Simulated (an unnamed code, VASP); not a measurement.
## One calculation of Si14C13, two programs

```xyz
54
Lattice="0.0000 6.5370 6.5370 6.5370 0.0000 6.5370 6.5370 6.5370 0.0000" Properties=species:S:1:pos:R:3 pbc="T T T"
Si    0.0000    0.0000    0.0000
Si    2.1790    2.1790    0.0000
Si    4.3580    4.3580    0.0000
Si    2.1790    0.0000    2.1790
Si    4.3580    2.1790    2.1790
Si    6.5370    4.3580    2.1790
Si    4.3580    0.0000    4.3580
Si    6.5370    2.1790    4.3580
Si    8.7160    4.3580    4.3580
Si    0.0000    2.1790    2.1790
Si    2.1790    4.3580    2.1790
Si    4.3580    6.5370    2.1790
Si    2.1790    2.1790    4.3580
Si    4.3580    4.3580    4.3580
Si    6.5370    6.5370    4.3580
Si    4.3580    2.1790    6.5370
Si    6.5370    4.3580    6.5370
Si    8.7160    6.5370    6.5370
Si    0.0000    4.3580    4.3580
Si    2.1790    6.5370    4.3580
Si    4.3580    8.7160    4.3580
Si    2.1790    4.3580    6.5370
Si    4.3580    6.5370    6.5370
Si    6.5370    8.7160    6.5370
Si    4.3580    4.3580    8.7160
Si    6.5370    6.5370    8.7160
Si    8.7160    8.7160    8.7160
Si    1.0895    1.0895    1.0895
C     3.2685    3.2685    1.0895
C     5.4475    5.4475    1.0895
C     3.2685    1.0895    3.2685
C     5.4475    3.2685    3.2685
C     7.6265    5.4475    3.2685
C     5.4475    1.0895    5.4475
C     7.6265    3.2685    5.4475
C     9.8055    5.4475    5.4475
C     1.0895    3.2685    3.2685
C     3.2685    5.4475    3.2685
C     5.4475    7.6265    3.2685
C     3.2685    3.2685    5.4475
C     5.4475    5.4475    5.4475
C     7.6265    7.6265    5.4475
C     5.4475    3.2685    7.6265
C     7.6265    5.4475    7.6265
C     9.8055    7.6265    7.6265
C     1.0895    5.4475    5.4475
C     3.2685    7.6265    5.4475
C     5.4475    9.8055    5.4475
C     3.2685    5.4475    7.6265
C     5.4475    7.6265    7.6265
C     7.6265    9.8055    7.6265
C     5.4475    5.4475    9.8055
C     7.6265    7.6265    9.8055
C     9.8055    9.8055    9.8055
```

Alike in both runs: task relaxation of the atoms; functional PBE; k mesh 3 × 3 × 3; occupations fermi-dirac, width 0.01 eV; no spin polarisation.

|  | VASP | unnamed code |
| --- | --- | --- |
| version | VASP 6.6.1 | unnamed code |
| potentials or method | VASP PAW PBE potentials, release 64 (Si, C) | plane-wave PAW, scalar-relativistic |
| plane-wave cutoff (eV) | 520 | 420 |
| valence electrons in the cell | 216 | 216 |

```csv
,VASP,unnamed code,unnamed code less VASP
"gap on the k mesh at the Fermi level, each at its own relaxed structure (eV)",0.77,0.77,+0.004
```

The unnamed code's warnings: stress scf threshold loose.

How long it took:

|  | VASP | unnamed code |
| --- | --- | --- |
| wall time | not given | 35 s |
| run on | 1 MPI rank | 4 threads |
| processor | AMD EPYC 7R13 (Zen 3) | Intel Xeon Platinum 8488C (Sapphire Rapids) |
| GPUs | 1 NVIDIA H100 GPU | none |
| launch command | `mpirun -np 1 vasp_std > vasp.out` | `dft run input.yaml --threads 4 --pin off --max-ram 8192MiB --backend cpu --events-out ev --progress --plain --runs-dir out` |

Each run was timed once on a shared host, so it is rough. The unnamed code's time covers its whole relaxation, of 5 steps. The unnamed code was a development build.
